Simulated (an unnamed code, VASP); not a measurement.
# Two plane-wave programs on Li6Tl2B

Contents of INCAR:

```
PREC     = Accurate       # precision mode
ENCUT    = 600            # plane-wave cutoff, eV
EDIFF    = 1E-6           # SCF threshold, eV
ISMEAR   = 0              # smearing method
SIGMA    = 0.1            # smearing width, eV
LREAL    = False          # projectors in reciprocal space
LASPH    = True           # aspherical terms in the spheres
NELM     = 60             # most SCF steps
ALGO     = Fast           # electronic algorithm
ISIF     = 3              # what is computed and relaxed
LWAVE    = False          # write WAVECAR
LCHARG   = False          # write CHGCAR
GGA      = PE             # functional
IBRION   = 2              # ionic algorithm
NSW      = 90             # ionic steps
EDIFFG   = -0.04          # ionic threshold
```

File KPOINTS:

```
Automatic mesh
0
Gamma
  4 4 4
```

POSCAR

```
Li6Tl2B
1.0
    0.0000000000      4.0501494400      4.0501494400
    4.0501494400      0.0000000000      4.0501494400
    4.0501494400      4.0501494400      0.0000000000
Li Tl B
6 2 1
Direct
    0.7550000000      0.2450000000      0.2450000000
    0.2450000000      0.7550000000      0.2450000000
    0.2450000000      0.7550000000      0.7550000000
    0.7550000000      0.2450000000      0.7550000000
    0.2450000000      0.2450000000      0.7550000000
    0.7550000000      0.7550000000      0.2450000000
    0.2500000000      0.2500000000      0.2500000000
    0.7500000000      0.7500000000      0.7500000000
    0.0000000000      0.0000000000      0.0000000000
```

Input for the unnamed code:

```yaml
crystal:
  lattice:
    - [0.0, 4.05014944, 4.05014944]
    - [4.05014944, 0.0, 4.05014944]
    - [4.05014944, 4.05014944, 0.0]
  atoms:
    - { symbol: Li, position: [0.755, 0.245, 0.245] }
    - { symbol: Li, position: [0.245, 0.755, 0.245] }
    - { symbol: Li, position: [0.245, 0.755, 0.755] }
    - { symbol: Li, position: [0.755, 0.245, 0.755] }
    - { symbol: Li, position: [0.245, 0.245, 0.755] }
    - { symbol: Li, position: [0.755, 0.755, 0.245] }
    - { symbol: Tl, position: [0.25, 0.25, 0.25] }
    - { symbol: Tl, position: [0.75, 0.75, 0.75] }
    - { symbol: B, position: [0.0, 0.0, 0.0] }
basis:
  ecutwfc: 420
kpoints:
  mp_grid: { grid: [4, 4, 4] }
hamiltonian:
  xc: pbe
scf:
  occupations: { method: gaussian, width: 0.1 }
  lower_state_search: "off"
output:
  forces: true
  stress: true
  eigenvalues: true
relax:
  adjacent_minimum: "off"
  f_tol: 0.04
  max_steps: 70
  cell: { stress_tol: 0.4 }
```

Change from the starting cell: species swapped into the Tl2TeCl6 type (Fm-3m, No. 225).

Alike in both runs: task relaxation of cell and atoms; functional PBE; k mesh 4 × 4 × 4; occupations gaussian, width 0.1 eV; no spin polarisation.

|  | VASP | unnamed code |
| --- | --- | --- |
| version | VASP 6.6.1 | unnamed code |
| potentials or method | VASP PAW PBE potentials, release 64 (Li_sv, Tl_d, B), cutoff 600 eV | scalar-relativistic, plane waves, PAW |
| valence electrons in the cell | 47 | 47 |

|  | VASP | unnamed code | unnamed code less VASP |
| --- | --- | --- | --- |
| gap on the k mesh at the Fermi level, each at its own relaxed structure (eV) | none | none | - |
| relaxed volume (Å³/atom) | 17.61 | 17.59 | -0.015 |
| relaxed cell length with the largest relative difference (Å) | 6.074 | 6.072 | -0.0018 |

A gap of «none» marks a metal or a gap that the smearing closes.

Spin-orbit coupling is off throughout. Noted on VASP's run: the cutoff is short for stress, so the pressure is rough; the volume moved by over 15 %.

Time and hardware:

- unnamed code: 12 s of wall time on 1 thread of an Arm Neoverse V2, started by `dft run input.yaml --threads 1 --pin off --max-ram 2048MiB --backend cpu --events-out ev --progress --plain --runs-dir out`.

Each run was timed once on a shared host, so it is rough. The unnamed code's time covers its whole relaxation, of 5 steps. The unnamed code was a development build. These times show the scale of the cost.
